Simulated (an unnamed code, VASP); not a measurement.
Sb in VASP and in the unnamed code

Contents of INCAR:

```
SYSTEM = Sb
ALGO = Normal
DIPOL = 0.5 0.5 0.610
EDIFF = 1E-6
ENCUT = 400
GGA = PE
GGA_COMPAT = .False.
IDIPOL = 3
ISIF = 2
ISMEAR = 0
IVDW = 12
LASPH = .True.
LCHARG = .False.
LDIPOL = .True.
LREAL = .False.
LWAVE = .False.
NBANDS = 24
NELM = 120
NELMDL = -8
PREC = Accurate
SIGMA = 0.04
```

KPOINTS

```
k-points
0
Gamma
  6 6 1
  0 0 0
```

File POSCAR:

```
Sb
1.0
    7.0943202896      0.0000000000      0.0000000000
   -3.5471601448      6.1438615934      0.0000000000
    0.0000000000      0.0000000000     21.2500000000
Sb
6
Direct
    0.5000000000      0.3333330000      0.5714648066
    0.1591976894      0.6628442461      0.5712532736
    0.8289526996      0.9923566510      0.5712731768
    0.1651705468     -0.0008836213      0.6483832460
    0.8301711145      0.3268514508      0.6484988983
    0.4928169567      0.6625862848      0.6485414744
```

Input for the unnamed code:

```yaml
crystal:
  lattice:
    - [7.0943202896, 0.0, 0.0]
    - [-3.5471601448, 6.1438615934, 0.0]
    - [0.0, 0.0, 21.25]
  atoms:
    - { symbol: Sb, position: [0.5, 0.333333, 0.5714648066] }
    - { symbol: Sb, position: [0.1591976894, 0.6628442461, 0.5712532736] }
    - { symbol: Sb, position: [0.8289526996, 0.992356651, 0.5712731768] }
    - { symbol: Sb, position: [0.1651705468, -0.0008836213, 0.648383246] }
    - { symbol: Sb, position: [0.8301711145, 0.3268514508, 0.6484988983] }
    - { symbol: Sb, position: [0.4928169567, 0.6625862848, 0.6485414744] }
basis:
  ecutwfc: 420
kpoints:
  mp_grid: { grid: [6, 6, 1] }
hamiltonian:
  xc: pbe
  dispersion: d3bj
  pseudopotentials: { kind: paw, paw: { folder: soft_1 } }
scf:
  occupations: { method: gaussian, width: 0.04 }
  n_extra_bands: 8
  max_iter: 160
output:
  forces: true
  eigenvalues: true
  write_density: true
  write_potential: true
  elf: true
  volumetric_format: npy
efield:
  axis: 3
  dipole_correction: true
```

Alike in both runs: task single point; functional PBE; dispersion D3(BJ); k mesh 6 × 6 × 1; occupations gaussian, width 0.04 eV; no spin polarisation.

```csv
,VASP,unnamed code
version,VASP 6.6.1,unnamed code
potentials or method,"VASP PAW PBE potentials, release 64 (Sb)","scalar-relativistic, plane waves, PAW"
plane-wave cutoff (eV),400,420
valence electrons in the cell,30,90
```

|  | VASP | unnamed code | unnamed code less VASP |
| --- | --- | --- | --- |
| gap on the k mesh at the Fermi level (eV) | 1.24 | 1.24 | -0.006 |
| least direct gap on the mesh (eV) | 1.47 | 1.44 | -0.030 |
| rms of the force components (eV/Å) | 0.064 | 0.034 | -0.0302 |

Atom by atom the forces differ by 0.050 eV/Å (rms over components). VASP's potentials hold 30 valence electrons a cell and the unnamed code's 90, so a difference there can come from the potentials and not from the codes.

Neither program's run includes spin-orbit coupling.

Run times:

- unnamed code: 26 s of wall time on 4 threads of an Arm Neoverse V2, started by `dft run input.yaml --threads 4 --pin off --max-ram 11264MiB --backend cpu --events-out ev --progress --plain --runs-dir out`.

Each run was timed once on a host shared with other jobs, which can slow it. A time includes anything else that the run computed. The unnamed code was a development build. These times show the scale of the cost.
